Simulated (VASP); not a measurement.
Crystal: V.

```
CELL_PARAMETERS angstrom
-1.47500 1.47500 1.47500
1.47500 -1.47500 1.47500
1.47500 1.47500 -1.47500
ATOMIC_POSITIONS crystal
V 0.00000 0.00000 0.00000
```

| Property | Result |
| --- | --- |
| Program | VASP 6.6.1 |
| Task | relaxation of cell and atoms |
| Functional | LDA |
| Potentials or basis | VASP PAW LDA potentials, release 64 (V_sv) |
| Cutoff | 500 eV |
| k mesh | 20 × 20 × 20 |
| Occupations | gaussian, width 0.1 eV |
| Spin | no spin polarisation |

At the start: pressure -4.5 GPa; volume 12.84 Å³/atom.

How do energy, volume and symmetry change on relaxing?

Over 6 steps the energy falls by 3.9 meV/atom and the volume is 12.56 Å³/atom (-2.2 %); space group Im-3m (No. 229, to 0.1 Å) before and after.

The path:
```
step  energy change (eV)  largest force (eV/Å)  pressure (GPa)  volume (Å³)
   1              0.0000                0.0000           -4.48        12.84
   2              0.0040                0.0000            6.85        12.18
   3             -0.0039                0.0000           -0.04        12.56
   4             -0.0039                0.0000            0.06        12.56
   5             -0.0039                0.0000           -0.07        12.56
   6             -0.0039                0.0000            0.00        12.56
```

Final structure:
```yaml
crystal:
  lattice:
    - [-1.46431, 1.46431, 1.46431]
    - [1.46431, -1.46431, 1.46431]
    - [1.46431, 1.46431, -1.46431]
  atoms:
    - { symbol: V, position: [0.00000, 0.00000, 0.00000] }
```

The LDA cell relaxation behind this took 2.4 min of wall time on one MPI rank of Intel Xeon (Emerald Rapids). Command: `mpirun -np 1 vasp_std > vasp.out`. The host was shared with other jobs, which can slow a run.
